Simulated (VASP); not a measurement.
# HfN (Fm-3m) in VASP: single point with PBE+D3(BJ)

Aim: the single point of HfN with PBE+D3(BJ).

Everything below comes from runs of VASP 6.6.1. Logs are shortened: lines on timing, memory, paths and dates and some standing lists are left out, and cuts for length are marked.

## (1) The cell of the first run

The structure is cubic, space group Fm-3m (No. 225). The conventional cell has a = 4.517 Å, b = 4.517 Å, c = 4.517 Å, α = 90.00°, β = 90.00°, γ = 90.00°. Within 3.0 Å of Hf (site symmetry m-3m) lie 6 N at 2.26 Å. Within 3.0 Å of N (site symmetry m-3m) lie 6 Hf at 2.26 Å.

## (2) Single point, PBE+D3(BJ)

INCAR

```
ALGO     = Normal         # electronic algorithm
EDIFF    = 1E-6           # SCF threshold, eV
ENCUT    = 600            # plane-wave cutoff, eV
GGA      = PE             # functional
GGA_COMPAT= False        
ISIF     = 2              # what is computed and relaxed
ISMEAR   = 0              # smearing method
IVDW     = 12             # dispersion correction
LASPH    = True           # aspherical terms in the spheres
LCHARG   = True           # write CHGCAR
LELF     = True           # ELF
LREAL    = False          # projectors in reciprocal space
LVHAR    = True         
LWAVE    = False          # write WAVECAR
NBANDS   = 14             # bands
NELM     = 120            # most SCF steps
PREC     = Accurate       # precision mode
SIGMA    = 0.1            # smearing width, eV
```

KPOINTS

```
k-points
0
Gamma
  16 16 16
```

POSCAR

```
HfN
1.0
    0.0000000000      2.2584862477      2.2584862477
    2.2584862477      0.0000000000      2.2584862477
    2.2584862477      2.2584862477      0.0000000000
Hf N
1 1
Direct
    0.0000000000      0.0000000000      0.0000000000
    0.5000000000      0.5000000000      0.5000000000
```

Potentials or basis: VASP PAW PBE potentials, release 64 (Hf_pv, N).

Started as:

```bash
$ cat potpaw_PBE.64/Hf_pv/POTCAR potpaw_PBE.64/N/POTCAR > POTCAR
$ mpirun -np 1 vasp_std > vasp.out
```

OUTCAR:

```text
EDIFF = 1E-6
   ENCUT = 600
   GGA = PE
   ISIF = 2
   ISMEAR = 0
   IVDW = 12
   LASPH = True
   LREAL = False
   NELM = 120
   PREC = Accurate
 IVDW          = 12

 ion  position               nearest neighbor table
   1  0.000  0.000  0.000-   2 2.26   2 2.26   2 2.26   2 2.26   2 2.26   2 2.26
   2  0.500  0.500  0.500-   1 2.26   1 2.26   1 2.26   1 2.26   1 2.26   1 2.26

  LATTYP: Found a face centered cubic cell.
 ALAT       =     4.5169724954

  Lattice vectors:

 A1 = (   0.0000000000,   2.2584862477,   2.2584862477)
 A2 = (   2.2584862477,   0.0000000000,   2.2584862477)
 A3 = (   2.2584862477,   2.2584862477,   0.0000000000)

Analysis of symmetry for initial positions (statically):
=====================================================================
 Subroutine PRICEL returns:
 Original cell was already a primitive cell.

 Routine SETGRP: Setting up the symmetry group for a
 face centered cubic supercell.

 Subroutine GETGRP returns: Found 48 space group operations
 (whereof 48 operations were pure point group operations)
 out of a pool of 48 trial point group operations.

The static configuration has the point symmetry O_h .

Analysis of symmetry for dynamics (positions and initial velocities):
=====================================================================
 Subroutine PRICEL returns:
 Original cell was already a primitive cell.

 Routine SETGRP: Setting up the symmetry group for a
 face centered cubic supercell.

 Subroutine GETGRP returns: Found 48 space group operations
 (whereof 48 operations were pure point group operations)
 out of a pool of 48 trial point group operations.

The dynamic configuration has the point symmetry O_h .

 Subroutine INISYM returns: Found 48 space group operations
 (whereof 48 operations are pure point group operations),
 and found     1 'primitive' translations

----------------------------------------------------------------------------------------

                                     Primitive cell

  volume of cell :      23.0400

  direct lattice vectors                    reciprocal lattice vectors
     0.000000000  2.258486248  2.258486248    -0.221387224  0.221387224  0.221387224
     2.258486248  0.000000000  2.258486248     0.221387224 -0.221387224  0.221387224
     2.258486248  2.258486248  0.000000000     0.221387224  0.221387224 -0.221387224

  length of vectors
     3.193981882  3.193981882  3.193981882     0.383453919  0.383453919  0.383453919

  position of ions in fractional coordinates (direct lattice)
     0.000000000  0.000000000  0.000000000
     0.500000000  0.500000000  0.500000000

  ion indices of the primitive-cell ions
   primitive index   ion index
                 1           1
                 2           2

----------------------------------------------------------------------------------------

 KPOINTS: k-points

Automatic generation of k-mesh.
 Grid dimensions read from file:
 generate k-points for:   16   16   16

 Generating k-lattice:

  Cartesian coordinates                     Fractional coordinates (reciprocal lattice)
    -0.013836701  0.013836701  0.013836701     0.062500000  0.000000000  0.000000000
     0.013836701 -0.013836701  0.013836701     0.000000000  0.062500000  0.000000000
     0.013836701  0.013836701 -0.013836701     0.000000000  0.000000000  0.062500000

  Length of vectors
     0.023965870  0.023965870  0.023965870

  Shift w.r.t. Gamma in fractional coordinates (k-lattice)
     0.000000000  0.000000000  0.000000000

 Subroutine IBZKPT returns following result:
 ===========================================

 Found    145 irreducible k-points:

 Following reciprocal coordinates:
            Coordinates               Weight
  0.000000  0.000000  0.000000      1.000000
  0.062500  0.000000  0.000000      8.000000
  0.125000  0.000000  0.000000      8.000000
  0.187500  0.000000  0.000000      8.000000
  0.250000  0.000000  0.000000      8.000000
  0.312500  0.000000  0.000000      8.000000
[... 16 lines left out ...]
 -0.125000  0.062500  0.000000     24.000000
 -0.062500  0.062500  0.000000     12.000000
 [... further k-points ...]
   k-points           NKPTS =    145   k-points in BZ     NKDIM =    145   number of bands    NBANDS=     14
   number of dos      NEDOS =    301   number of ions     NIONS =      2
   total plane-waves  NPLWV =  21952
   dimension x,y,z NGX =    28 NGY =   28 NGZ =   28
   dimension x,y,z NGXF=    56 NGYF=   56 NGZF=   56
   ions per type =               1   1
   NGX,Y,Z   is equivalent  to a cutoff of  14.57, 14.57, 14.57 a.u.
   NGXF,Y,Z  is equivalent  to a cutoff of  29.15, 29.15, 29.15 a.u.
 SYSTEM =  unknown system
   PREC   = accura    normal or accurate (medium, high low for compatibility)
   ISTART =      0    job   : 0-new  1-cont  2-samecut
   ICHARG =      2    charge: 1-file 2-atom 10-const
   ISPIN  =      1    spin polarized calculation?
   LNONCOLLINEAR =      F non collinear calculations
   LSORBIT =      F    spin-orbit coupling
   LASPH  =      T    aspherical Exc in radial PAW
   ENCUT  =  600.0 eV  44.10 Ry    6.64 a.u.   6.38  6.38  6.38*2*pi/ulx,y,z
   NELM   =    120;   NELMIN=  2; NELMDL= -5     # of ELM steps
   EDIFF  = 0.1E-05   stopping-criterion for ELM
   LREAL  =      F    real-space projection
   EDIFFG = 0.1E-04   stopping-criterion for IOM
   NSW    =      0    number of steps for IOM
   IBRION =     -1    ionic relax: 0-MD 1-quasi-New 2-CG
   NFREE  =      0    steps in history (QN), initial steepest desc. (CG)
   ISIF   =      2    stress and relaxation
   ISYM   =      2    0-nonsym 1-usesym 2-fastsym
   POTIM  = 0.5000    time-step for ionic-motion
   TEBEG  =    0.0;   TEEND  =   0.0 temperature during run
   PSTRESS=    0.0 pullay stress
   NELECT =      15.0000    total number of electrons
   NUPDOWN=      -1.0000    fix difference up-down
   EMIN   =  10.00;   EMAX   =-10.00  energy-range for DOS
   EFERMI =   0.00;   METHOD = LEGACY
   ISMEAR =     0;   SIGMA  =   0.10  broadening in eV -4-tet -1-fermi 0-gaus
   EFERMI_NEDOS =   21; number of points for ismear=-14 and -15
   IALGO  =     38    algorithm
   IMIX   =      4    mixing-type and parameters
     AMIX     =   0.40;   BMIX     =  1.00
     AMIX_MAG =   1.60;   BMIX_MAG =  1.00
  volume/ion in A,a.u.               =      11.52        77.74
  Fermi-wavevector in a.u.,A,eV,Ry     =   1.418876  2.681287 27.391376  2.013209
  Thomas-Fermi vector in A             =   2.539956
   LORBIT       =      0    0 simple, 1 ext, 2 COOP (PROOUT), +10 PAW based schemes
   GGA     = PE    functional components
   LHFCALC =     F    Hartree Fock is set to
   AEXX    =    0.0000 exact exchange contribution
   IVDW    =    12    specifies the selected vdW correction
   LEPSILON=     F    determine dielectric tensor
   LRPA    =     F    only Hartree local field effects (RPA)
 non-spin polarized calculation
 Gauss-broadening in eV      SIGMA  =   0.10
  energy-cutoff  :      600.00
  volume of cell :       23.04
 maximum number of plane-waves:       785
 NGX is ok and might be reduce to    28

 number of electron      15.0000002 magnetization

 Free energy of the ion-electron system (eV)
  ---------------------------------------------------
  ext. energy  EPLUGINS =         0.00000000
  ---------------------------------------------------
  free energy    TOTEN  =       -21.75923083 eV

  energy without entropy =      -21.75630003  energy(sigma->0) =      -21.75776543

 E-fermi :   8.3927     XC(G=0): -12.7361

 val. band max:        8.3925378479   @ k =  -0.1250   0.0625   0.0000
 cond. band min:       8.3971306532   @ k =   0.3750   0.1250   0.0000
 fundamental gap:      0.0045928053
 Fermi energy:         8.3926672699

 k-point     1 :       0.0000    0.0000    0.0000
  band No.  band energies     occupation
      1     -22.7591      2.00000
      2     -22.7591      2.00000
      3     -22.7591      2.00000
      4      -9.1238      2.00000
      5       5.3623      2.00000
      6       5.3623      2.00000
      7       5.3623      2.00000
      8       8.0444      2.00000
      9       8.0444      2.00000
     10       8.0444      2.00000
     11      10.1943      0.00000
     12      10.3616      0.00000
     13      10.3616      0.00000
     14      17.9574      0.00000

 k-point     2 :       0.0625    0.0000    0.0000
  band No.  band energies     occupation
      1     -22.7995      2.00000
      2     -22.7624      2.00000
      3     -22.7624      2.00000
      4      -9.0333      2.00000
      5       4.9560      2.00000
      6       5.1273      2.00000
      7       5.1273      2.00000
      8       8.1560      1.99918
      9       8.1793      1.99745
     10       8.1793      1.99745
     11      10.4872      0.00000
     12      10.6664      0.00000
     13      10.6664      0.00000
     14      18.2655      0.00000

 k-point     3 :       0.1250    0.0000    0.0000
  band No.  band energies     occupation
      1     -22.9124      2.00000
      2     -22.7719      2.00000
      3     -22.7719      2.00000
      4      -8.7731      2.00000
      5       4.0449      2.00000
      6       4.5818      2.00000
      7       4.5818      2.00000
      8       8.3484      1.46885
      9       8.5344      0.04499
     10       8.5344      0.04499
     11      11.2313      0.00000
     12      11.4601      0.00000
     13      11.4601      0.00000
     14      19.1214      0.00000
[... 324 lines left out ...]
 k-point    23 :      -0.1250    0.0625    0.0000
  band No.  band energies     occupation
      1     -22.9779      2.00000
      2     -22.8063      2.00000
      3     -22.7668      2.00000
      4      -8.5882      2.00000
      5       3.4498      2.00000
      6       4.1134      2.00000
      7       4.5526      2.00000
      8       8.3925      1.00146
      9       8.5089      0.10031
     10       9.2299      0.00000
     11      10.8961      0.00000
     12      12.1750      0.00000
     13      12.4203      0.00000
     14      19.7233      0.00000

 k-point    24 :      -0.0625    0.0625    0.0000
  band No.  band energies     occupation
      1     -22.8553      2.00000
      2     -22.7832      2.00000
      3     -22.7610      2.00000
      4      -8.8882      2.00000
      5       4.3446      2.00000
      6       4.6995      2.00000
      7       5.0131      2.00000
      8       8.2071      1.99130
      9       8.2187      1.98613
     10       8.6579      0.00018
     11      10.4507      0.00000
     12      11.2419      0.00000
     13      11.3966      0.00000
     14      18.7539      0.00000

 [... further k-points ...]

------------------------ aborting loop because EDIFF is reached ----------------------------------------

 Edisp (eV)   -0.77294

 E8    (eV) :    -0.3626

  FORCE on cell =-STRESS in cart. coord.  units (eV):
  Direction    XX          YY          ZZ          XY          YZ          ZX
  --------------------------------------------------------------------------------------
  -------------------------------------------------------------------------------------
  Total      -0.36363    -0.36363    -0.36363     0.00000    -0.00000     0.00000
  in kB     -25.28657   -25.28657   -25.28657     0.00000    -0.00000     0.00000
  external pressure =      -25.29 kB  Pullay stress =        0.00 kB

 VOLUME and BASIS-vectors are now :
 -----------------------------------------------------------------------------
  energy-cutoff  :      600.00
  volume of cell :       23.04
      direct lattice vectors                 reciprocal lattice vectors
     0.000000000  2.258486248  2.258486248    -0.221387224  0.221387224  0.221387224
     2.258486248  0.000000000  2.258486248     0.221387224 -0.221387224  0.221387224
     2.258486248  2.258486248  0.000000000     0.221387224  0.221387224 -0.221387224

 POSITION                                       TOTAL-FORCE (eV/Angst)
 -----------------------------------------------------------------------------------
      0.00000      0.00000      0.00000         0.000000     -0.000000      0.000000
      2.25849      2.25849      2.25849        -0.000000      0.000000     -0.000000
 -----------------------------------------------------------------------------------
    total drift:                                0.000000      0.000000      0.000000

  FREE ENERGIE OF THE ION-ELECTRON SYSTEM (eV)
  ---------------------------------------------------
  free  energy   TOTEN  =       -22.5321663103 eV

  energy  without entropy=      -22.5292355099  energy(sigma->0) =      -22.53070091
```

Wall time 39 s (1 thread of Intel Xeon 8481C, shared host); peak memory 0.21 GiB.

What came out:

```
Free energy                : -22.5322 eV
Pressure                   : -2.5 GPa
Band gap on the k mesh     : zero (an odd number of electrons rules out a gap without spin polarisation)
Dispersion energy per atom : -0.386 eV
```

Caveat: spin-orbit coupling is left out, which moves the levels of the heavy elements; an odd number of electrons without spin polarisation forces a metal; a magnetic or distorted state may lie lower.
